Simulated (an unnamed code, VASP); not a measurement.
## Ni: VASP beside the unnamed code

Contents of INCAR:

```
SYSTEM = Ni
PREC = Accurate
ENCUT = 520
EDIFF = 1E-6
ISMEAR = -1
SIGMA = 0.05
LREAL = .FALSE.
LASPH = .TRUE.
NELM = 150
ALGO = Normal
ISIF = 2
LWAVE = .FALSE.
LCHARG = .FALSE.
ISPIN = 2
MAGMOM = 1 1 1
LORBIT = 11
LMAXMIX = 4
GGA = PE
NBANDS = 26
```

The input KPOINTS:

```
regular mesh
0
G
  19 19 7
  0 0 0
```

Contents of POSCAR:

```
Ni
1.0
    0.0000000000      1.7593077719     -1.7593077719
   -1.7593077719      0.0000000000      1.7593077719
    3.5186155437      3.5186155437      3.5186155437
Ni
3
Direct
    0.0000000000      0.0000000000      0.0000000000
    0.3333333330      0.6666666670      0.3333333330
    0.6666666670      0.3333333330      0.6666666670
```

Input for the unnamed code:

```yaml
crystal:
  lattice:
    - [0.0, 1.7593077719, -1.7593077719]
    - [-1.7593077719, 0.0, 1.7593077719]
    - [3.5186155437, 3.5186155437, 3.5186155437]
  atoms:
    - { symbol: Ni, position: [0.0, 0.0, 0.0], spin: 1.0 }
    - { symbol: Ni, position: [0.333333333, 0.666666667, 0.333333333], spin: 1.0 }
    - { symbol: Ni, position: [0.666666667, 0.333333333, 0.666666667], spin: 1.0 }
magnetization:
  spin_polarized: true
kpoints:
  mp_grid: { grid: [19, 19, 7] }
scf:
  occupations: { method: fermi_dirac, width: 0.05 }
hamiltonian:
  xc: pbe
  pseudopotentials: { kind: paw }
output:
  forces: true
  stress: true
  eigenvalues: true
```

Alike in both runs: task single point; functional PBE; k mesh 19 × 19 × 7; occupations fermi-dirac, width 0.05 eV; collinear spin.

|  | VASP | unnamed code |
| --- | --- | --- |
| version | VASP 6.6.1 | unnamed code |
| potentials or method | VASP PAW PBE potentials, release 64 (Ni) | PAW with the unnamed code's default frozen-core files, scalar-relativistic |
| plane-wave cutoff (eV) | 520 | 420 |
| valence electrons in the cell | 30 | 54 |

```tsv
	VASP	unnamed code	unnamed code less VASP
pressure (GPa)	0.0	0.1	+0.14
net moment per atom (μB)	0.63	0.64	+0.017
size of the moment on the site where the two differ most (μB)	0.64	0.68	+0.044
```

Site moments also hang on the region over which each program counts them. With one functional, cell and mesh, what is left measures potentials, basis and numerics. VASP's potentials hold 30 valence electrons a cell and the unnamed code's 54, so a difference there can come from the potentials and not from the codes.

How long it took:

|  | VASP | unnamed code |
| --- | --- | --- |
| wall time | not given | 12 s |
| run on | 1 core | 4 threads |
| processor | Intel Xeon 8481C | Arm Neoverse V2 |
| launch command | `mpirun -np 1 vasp_std > vasp.out` | `dft run input.yaml --threads 4 --pin off --max-ram 12288MiB --backend cpu --events-out ev --progress --plain --runs-dir out` |

Each run was timed once on a shared host, so it is rough. A run may also have computed things that aren't shown. The unnamed code was a development build.
